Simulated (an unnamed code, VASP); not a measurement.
**Al36CN36O in VASP and in the unnamed code**

```xyz
74
Lattice="9.3360 0.0000 0.0000 0.0000 9.9640 0.0000 0.0000 0.0000 21.7885" Properties=species:S:1:pos:R:3 pbc="T T T"
Al    1.5560    0.0000    2.5000
Al    0.0000    2.4910    3.3984
Al    0.0004    0.0513    5.2129
Al    1.5670    2.5545    6.0747
Al    1.5303    0.0347    7.9281
Al    0.0026    2.6725    8.5178
Al    1.5560    4.9820    2.5000
Al    0.0000    7.4730    3.3984
Al    0.0013    5.0272    5.2176
Al    1.5584    7.5182    6.0619
Al    1.5792    4.9805    7.9774
Al    0.0018    7.6375    8.5311
Al    4.6680    0.0000    2.5000
Al    3.1120    2.4910    3.3984
Al    3.1120    0.0525    5.2078
Al    4.6570    2.5545    6.0747
Al    4.6938    0.0346    7.9282
Al    3.1120    2.5791    8.6924
Al    4.6680    4.9820    2.5000
Al    3.1120    7.4730    3.3984
Al    3.1120    5.0280    5.2151
Al    4.6656    7.5183    6.0619
Al    4.6448    4.9805    7.9774
Al    3.1120    7.6654    8.5492
Al    7.7800    0.0000    2.5000
Al    6.2240    2.4910    3.3984
Al    6.2236    0.0513    5.2129
Al    7.7800    2.5435    6.0577
Al    7.7800    0.0178    7.9700
Al    6.2214    2.6726    8.5179
Al    7.7800    4.9820    2.5000
Al    6.2240    7.4730    3.3984
Al    6.2227    5.0272    5.2176
Al    7.7800    7.5313    6.0601
Al    7.7800    5.0000    7.9605
Al    6.2222    7.6373    8.5311
N     1.5560    1.8782    2.5000
N     0.0000    4.3692    3.3984
N     0.0062    1.9429    5.2343
N     1.5580    4.4472    6.0788
N     1.5507    1.9219    7.8941
N     0.0017    4.4306    8.7344
N     1.5560    6.8602    2.5000
N     0.0000    9.3512    3.3984
N    -0.0001    6.9221    5.2358
N     1.5605    9.4128    6.0738
N     1.5723    6.9057    7.9218
N     0.0043    9.3965    8.7398
N     4.6680    1.8782    2.5000
N     3.1120    4.3692    3.3984
N     3.1120    1.9404    5.2290
N     4.6660    4.4472    6.0788
N     4.6734    1.9219    7.8942
N     3.1120    4.3755    8.7560
N     4.6680    6.8602    2.5000
N     3.1120    9.3512    3.3984
N     3.1120    6.9208    5.2313
N     4.6635    9.4129    6.0738
N     4.6516    6.9057    7.9218
N     3.1120    9.4534    8.7551
N     7.7800    1.8782    2.5000
N     6.2240    4.3692    3.3984
N     6.2178    1.9429    5.2343
N     7.7800    4.4371    6.0746
N     7.7799    1.9183    7.9085
N     6.2222    4.4307    8.7344
N     7.7800    6.8602    2.5000
N     6.2240    9.3512    3.3984
N     6.2241    6.9221    5.2358
N     7.7800    9.4242    6.0783
N     7.7800    6.9014    7.9050
N     6.2197    9.3963    8.7398
C     3.1121    1.1793   10.3171
O     3.1121    0.7645   11.3860
```

Alike in both runs: task single point; functional PBE; k mesh 1 × 1 × 1; occupations gaussian, width 0.03 eV; no spin polarisation.

|  | VASP | unnamed code |
| --- | --- | --- |
| version | VASP 6.6.1 | unnamed code |
| potentials or method | VASP PAW PBE potentials, release 64 (Al, N, C, O) | scalar-relativistic, plane waves, PAW |
| plane-wave cutoff (eV) | 520 | 420 |
| valence electrons in the cell | 298 | 298 |

```tsv
	VASP	unnamed code	unnamed code less VASP
rms of the force components (eV/Å)	0.585	0.579	-0.0054
```

With one functional, cell and mesh, what is left measures potentials, basis and numerics. The unnamed code's warnings: near symmetry operation missed by atoms.

Noted on VASP's run: the standard files for N, O and F lose accuracy on very short bonds.

How long it took:

|  | VASP | unnamed code |
| --- | --- | --- |
| wall time | not given | 2.2 s |
| run on | 1 core | 4 threads |
| processor | Intel Xeon Platinum 8559C (Emerald Rapids) | AMD EPYC 7R13 (Zen 3) |
| GPUs | none | 1 NVIDIA H100 GPU |
| launch command | `mpirun -np 1 vasp_gam > vasp.out` | not recorded |

Each time is that of a single run on a host shared with other jobs, which can slow it. A time includes anything else that the run computed. The unnamed code was a development build. These times show the scale of the cost.
